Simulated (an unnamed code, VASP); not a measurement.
One calculation of AgCl, two programs

```
Ag Cl
1.0
     0.00000    2.77315    2.77315
     2.77315    0.00000    2.77315
     2.77315    2.77315    0.00000
Ag Cl
1 1
Direct
  0.50000 0.50000 0.50000
  0.00000 0.00000 0.00000
```

Alike in both runs: task single point; functional PBE; k mesh 9 × 9 × 9; occupations fermi-dirac, width 0.01 eV; non-collinear spin, spin-orbit coupling.

|  | VASP | unnamed code |
| --- | --- | --- |
| version | VASP 6.6.1 | unnamed code |
| potentials or method | VASP PAW PBE potentials, release 64 (Ag, Cl), cutoff 520 eV | all-electron LAPW |

VASP gave:

```
pressure (GPa) : 1.4
```

What did the unnamed code give for the same quantities?

Pressure (GPa): 1.6.

The unnamed code ran all-electron here, and VASP with PAW potentials.

How long it took:

|  | VASP | unnamed code |
| --- | --- | --- |
| wall time | not given | 41 s |
| run on | 1 core | 1 thread |
| processor | Intel Xeon Platinum 8488C (Sapphire Rapids) | not recorded |
| launch command | `mpirun -np 1 vasp_ncl > vasp.out` | `dft run input.yaml --threads 1 --pin off --max-ram 2048MiB --backend cpu --events-out ev --progress --plain --runs-dir out` |

Each run was timed once on a host shared with other jobs, which can slow it. A run may also have computed things that aren't shown. The unnamed code was a development build.
